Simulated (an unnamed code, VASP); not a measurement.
# WC in VASP and in the unnamed code

```xyz
2
Lattice="0.0000 2.2227 2.1338 2.2227 0.0000 2.1338 2.2227 2.2227 0.0000" Properties=species:S:1:pos:R:3 pbc="T T T"
W     0.0000    0.0000    0.0000
C     2.2227    2.2227    2.1338
```

Alike in both runs: task single point; functional r2SCAN; k mesh 20 × 20 × 20; occupations gaussian, width 0.15 eV; no spin polarisation.

|  | VASP | unnamed code |
| --- | --- | --- |
| version | VASP 6.6.1 | unnamed code |
| potentials or method | VASP PAW PBE potentials, release 64 (W_sv, C) | scalar-relativistic, plane waves, PAW |
| plane-wave cutoff (eV) | 520 | 500 |
| valence electrons in the cell | 18 | 18 |

The unnamed code gave:

```
gap on the k mesh at the Fermi level (eV)                     : none
pressure (GPa)                                                : -3.8
traceless stress, the component that is largest in VASP (GPa) : 16.07
```

Estimate VASP's values.

gap on the k mesh at the Fermi level (eV): none; pressure (GPa): -2.2; traceless stress, the component that is largest in VASP (GPa): 16.08.

VASP's potentials were made for PBE, not for r2SCAN. A gap of «none» marks a metal or a gap that the smearing closes. With one functional, cell and mesh, what is left measures potentials, basis and numerics.

Spin-orbit coupling is off throughout.

Run times:

|  | VASP | unnamed code |
| --- | --- | --- |
| wall time | not given | 30 s |
| run on | 1 core | 1 thread |
| processor | Intel Xeon Platinum 8259CL (Skylake/Cascade Lake) | Intel Xeon at 2.7 GHz |
| launch command | `mpirun -np 1 vasp_std > vasp.out` | `dft run input.yaml --threads 1 --pin off --max-ram 2560MiB --backend cpu --events-out ev --progress --plain --runs-dir out` |

Each time is that of a single run on a shared host, so it is rough. A run may also have computed things that aren't shown. The unnamed code was a development build. These times show the scale of the cost.
